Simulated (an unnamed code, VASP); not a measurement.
# Two plane-wave programs on BPWS2

INCAR

```
PREC     = Accurate       # precision mode
ENCUT    = 420            # plane-wave cutoff, eV
EDIFF    = 1E-6           # SCF threshold, eV
ISMEAR   = 0              # smearing method
SIGMA    = 0.04           # smearing width, eV
LREAL    = False          # projectors in reciprocal space
LASPH    = True           # aspherical terms in the spheres
NELM     = 200            # most SCF steps
ALGO     = Normal         # electronic algorithm
ISIF     = 2              # what is computed and relaxed
LWAVE    = False          # write WAVECAR
LCHARG   = False          # write CHGCAR
MAGMOM   = 0 0 0 0 0 0 0 0 0 0 0 0 0 0 0 # initial moments
LORBIT   = 11             # projections on sites
LSORBIT  = True           # spin-orbit coupling
GGA_COMPAT= False        
LORBMOM  = True         
LMAXMIX  = 4              # l up to which the mixer works
LDIPOL   = True         
IDIPOL   = 3            
DIPOL    = 0.5 0.5 0.514
GGA      = PS             # functional
NBANDS   = 49             # bands
NELMDL   = -8
```

The input KPOINTS:

```
Automatic mesh
0
Gamma
  12 12 1
```

File POSCAR:

```
BPWS2
1.0
    3.1631428092      0.0000000000      0.0000000000
   -1.5815714046      2.7393620286      0.0000000000
    0.0000000000      0.0000000000     21.3400000000
S W B P
2 1 1 1
Direct
    0.6666666667      0.3333333333      0.3536170862
    0.6666666667      0.3333333333      0.4996916866
    0.3333333333      0.6666666667      0.4266586379
    0.3333333333      0.6666666667      0.6466843024
    0.0000000000      0.0000000000      0.6455132354
```

Input for the unnamed code:

```yaml
crystal:
  lattice:
    - [3.1631428092, 0.0, 0.0]
    - [-1.5815714046, 2.7393620286, 0.0]
    - [0.0, 0.0, 21.34]
  atoms:
    - { symbol: S, position: [0.6666666667, 0.3333333333, 0.3536170862] }
    - { symbol: W, position: [0.3333333333, 0.6666666667, 0.4266586379] }
    - { symbol: S, position: [0.6666666667, 0.3333333333, 0.4996916866] }
    - { symbol: B, position: [0.3333333333, 0.6666666667, 0.6466843024] }
    - { symbol: P, position: [0.0, 0.0, 0.6455132354] }
basis:
  ecutwfc: 420
kpoints:
  mp_grid: { grid: [12, 12, 1] }
hamiltonian:
  xc: pbesol
  pseudopotentials: { kind: paw_fr, paw: { folder: soft_1 } }
scf:
  occupations: { method: gaussian, width: 0.04 }
  n_extra_bands: 14
  max_iter: 160
output:
  forces: true
  eigenvalues: true
  write_density: true
  write_potential: true
  elf: true
  volumetric_format: npy
magnetization:
  noncollinear: true
  spin_orbit: true
efield:
  axis: 3
  dipole_correction: true
```

Alike in both runs: task single point; functional PBEsol; k mesh 12 × 12 × 1; occupations gaussian, width 0.04 eV; non-collinear spin, spin-orbit coupling.

```csv
,VASP,unnamed code
version,VASP 6.6.1,unnamed code
potentials or method,"VASP PAW PBE potentials, release 64 (S, W_sv, B, P), cutoff 420 eV","plane waves, PAW"
valence electrons in the cell,34,34
```

VASP gave:

- rms of the force components (eV/Å): 0.034

**Question.** Which values does the unnamed code return?

**Answer.** rms of the force components (eV/Å): 0.025.

VASP's potentials were made for PBE, not for PBEsol, and the unnamed code warns of the same on its side. The unnamed code's warnings: xc potential rough in thin density.

Run times:

- unnamed code: 36 s of wall time on 2 threads of an Arm Neoverse V2, started by `dft run input.yaml --threads 2 --pin off --max-ram 5120MiB --backend cpu --events-out ev --progress --plain --runs-dir out`.

Each time is that of a single run on a host shared with other jobs, which can slow it. A run may also have computed things that aren't shown. The unnamed code was a development build.
